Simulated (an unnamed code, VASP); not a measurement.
Given: the input of a run of VASP 6.6.1 on HfO2.

File POSCAR:

```
HfO2
1.0
    3.6278021313      0.0000000000      0.0000000000
    0.0000000000      3.6278021313      0.0000000000
    0.0000000000      0.0000000000      5.2732960055
Hf O
2 4
Direct
    0.0000000000      0.0000000000      0.0000000000
    0.5000000000      0.5000000000      0.5000000000
    0.0000000000      0.5000000000      0.1972078800
    0.5000000000      0.0000000000      0.3027921200
    0.5000000000      0.0000000000      0.8027921200
    0.0000000000      0.5000000000      0.6972078800
```

Contents of INCAR.step1:

```
  PREC = Accurate
  ENCUT = 520
  ISMEAR = -1
  SIGMA = 0.05
  LREAL = False
  LASPH = True
  NELM = 80
  NBANDS = 31
  GGA = PE
  ALGO = Normal
  EDIFF = 1E-4
  LWAVE = True
  LCHARG = False
```

File INCAR.step2:

```
  PREC = Accurate
  ENCUT = 520
  EDIFF = 1E-6
  ISMEAR = -1
  SIGMA = 0.05
  LREAL = False
  LASPH = True
  NELM = 80
  ALGO = Normal
  ISIF = 2
  LWAVE = False
  LCHARG = True
  METAGGA = R2SCAN
  LMIXTAU = True
  LELF = True
  LVHAR = True
  NBANDS = 31
  ISTART = 1
```

KPOINTS

```
Automatic mesh
0
Gamma
  8 8 5
```

Potentials or basis: VASP PAW PBE potentials, release 64 (Hf_pv, O).

Launch:

```bash
$ cat potpaw_PBE.64/Hf_pv/POTCAR potpaw_PBE.64/O/POTCAR > POTCAR
$ cp INCAR.step1 INCAR
$ mpirun -np 1 vasp_std > vasp.out
$ cp INCAR.step2 INCAR
$ mpirun -np 1 vasp_std > vasp.out
```

Problem. Set up the same calculation for the unnamed code. Potentials there: unnamed-code PAW.

Solution. As run (the cutoff follows the program's own potentials):

File input.yaml:

```yaml
crystal:
  lattice:
    - [3.6278021313, 0.0, 0.0]
    - [0.0, 3.6278021313, 0.0]
    - [0.0, 0.0, 5.2732960055]
  atoms:
    - { symbol: Hf, position: [0.0, 0.0, 0.0] }
    - { symbol: Hf, position: [0.5, 0.5, 0.5] }
    - { symbol: O, position: [0.0, 0.5, 0.19720788] }
    - { symbol: O, position: [0.5, 0.0, 0.30279212] }
    - { symbol: O, position: [0.5, 0.0, 0.80279212] }
    - { symbol: O, position: [0.0, 0.5, 0.69720788] }
hamiltonian:
  xc: r2scan
  pseudopotentials: { kind: paw }
kpoints:
  mp_grid: { grid: [8, 8, 5] }
scf:
  occupations: { method: fermi_dirac, width: 0.05 }
output:
  forces: true
  stress: true
  eigenvalues: true
```

Potentials or basis: unnamed-code PAW.

The run is started by

```sh
$ dft run input.yaml --threads 1 --pin off --max-ram 3584MiB --backend cpu --events-out ev --progress --plain --runs-dir out
```

Both were run:

|  | VASP | unnamed code | unnamed code less VASP |
| --- | --- | --- | --- |
| gap on the k mesh at the Fermi level (eV) | 5.05 | 5.08 | +0.028 |
| least direct gap on the mesh (eV) | 5.11 | 5.13 | +0.023 |
| pressure (GPa) | -13.5 | -10.3 | +3.27 |
| traceless stress, the component that is largest in VASP (GPa) | 0.99 | 0.82 | -0.174 |
| rms of the force components (eV/Å) | 0.148 | 0.115 | -0.0328 |

VASP's potentials were made for PBE, not for r2SCAN. Atom by atom the forces differ by 0.033 eV/Å (rms over components). VASP's potentials hold 44 valence electrons a cell and the unnamed code's 76, so a difference there can come from the potentials and not from the codes.

Spin-orbit coupling is off throughout. Noted on the unnamed code's run: odd divisions of the mesh miss points on the zone boundary, where band edges often lie, so the gap on the mesh can be too wide.

How long it took:

|  | VASP | unnamed code |
| --- | --- | --- |
| wall time | not given | 14 s |
| run on | 1 core | 1 thread |
| processor | AMD EPYC 9R45 (Zen 5) | Intel Xeon at 2.3 GHz |
| launch command | `mpirun -np 1 vasp_std > vasp.out` | `dft run input.yaml --threads 1 --pin off --max-ram 3584MiB --backend cpu --events-out ev --progress --plain --runs-dir out` |

Each time is that of a single run on a shared host, so it is rough. A run may also have computed things that aren't shown. The unnamed code was a development build. These times show the scale of the cost.
